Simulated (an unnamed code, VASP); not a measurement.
## Two plane-wave programs on PtS2

INCAR

```
  ALGO = Normal
  DIPOL = 0.5 0.5 0.500
  EDIFF = 1E-6
  ENCUT = 400
  GGA = PS
  GGA_COMPAT = False
  IDIPOL = 3
  ISIF = 2
  ISMEAR = 0
  LASPH = True
  LCHARG = False
  LDIPOL = True
  LMAXMIX = 4
  LORBIT = 11
  LORBMOM = True
  LREAL = False
  LSORBIT = True
  LWAVE = False
  MAGMOM = 0 0 0 0 0 0 0 0 0
  NBANDS = 35
  NELM = 200
  NELMDL = -8
  PREC = Accurate
  SIGMA = 0.03
```

File KPOINTS:

```
k-points
0
Gamma
  12 12 1
```

POSCAR

```
PtS2
1.0
    3.5173296947      0.0000000000      0.0000000000
   -1.7586648474      3.0460968691      0.0000000000
    0.0000000000      0.0000000000     18.4508422371
S Pt
2 1
Direct
    0.3333333333      0.6666666667      0.4335845430
    0.6666666667      0.3333333333      0.5664154570
    0.0000000000      0.0000000000      0.5000000000
```

Input for the unnamed code:

```yaml
crystal:
  lattice:
    - [3.5173296947, 0.0, 0.0]
    - [-1.7586648474, 3.0460968691, 0.0]
    - [0.0, 0.0, 18.4508422371]
  atoms:
    - { symbol: S, position: [0.3333333333, 0.6666666667, 0.433584543] }
    - { symbol: Pt, position: [0.0, 0.0, 0.5] }
    - { symbol: S, position: [0.6666666667, 0.3333333333, 0.566415457] }
basis:
  ecutwfc: 420
kpoints:
  mp_grid: { grid: [12, 12, 1] }
hamiltonian:
  xc: pbesol
  pseudopotentials: { kind: paw_fr, paw: { folder: soft_1 } }
scf:
  occupations: { method: gaussian, width: 0.03 }
  n_extra_bands: 14
  max_iter: 160
output:
  forces: true
  eigenvalues: true
  write_density: true
  write_potential: true
  elf: true
  volumetric_format: npy
magnetization:
  noncollinear: true
  spin_orbit: true
efield:
  axis: 3
  dipole_correction: true
```

Alike in both runs: task single point; functional PBEsol; k mesh 12 × 12 × 1; occupations gaussian, width 0.03 eV; non-collinear spin, spin-orbit coupling.

|  | VASP | unnamed code |
| --- | --- | --- |
| version | VASP 6.6.1 | unnamed code |
| potentials or method | VASP PAW PBE potentials, release 64 (S, Pt) | plane waves, PAW |
| plane-wave cutoff (eV) | 400 | 420 |
| valence electrons in the cell | 22 | 30 |

The unnamed code gave:

* rms of the force components (eV/Å): 0.025

Problem. What did VASP give for the same quantities?

Solution. rms of the force components (eV/Å): 0.022.

VASP's potentials were made for PBE, not for PBEsol, and the unnamed code warns of the same on its side. VASP's potentials hold 22 valence electrons a cell and the unnamed code's 30, so a difference there can come from the potentials and not from the codes. The unnamed code's warnings: xc potential rough in thin density.

Run times:

- unnamed code: 27 s of wall time on 4 threads of an Intel Xeon at 2.5 GHz (Skylake/Cascade Lake), started by `dft run input.yaml --threads 4 --pin off --max-ram 12288MiB --backend cpu --events-out ev --progress --plain --runs-dir out`.

Each time is that of a single run on a host shared with other jobs, which can slow it. A run may also have computed things that aren't shown. The unnamed code was a development build.
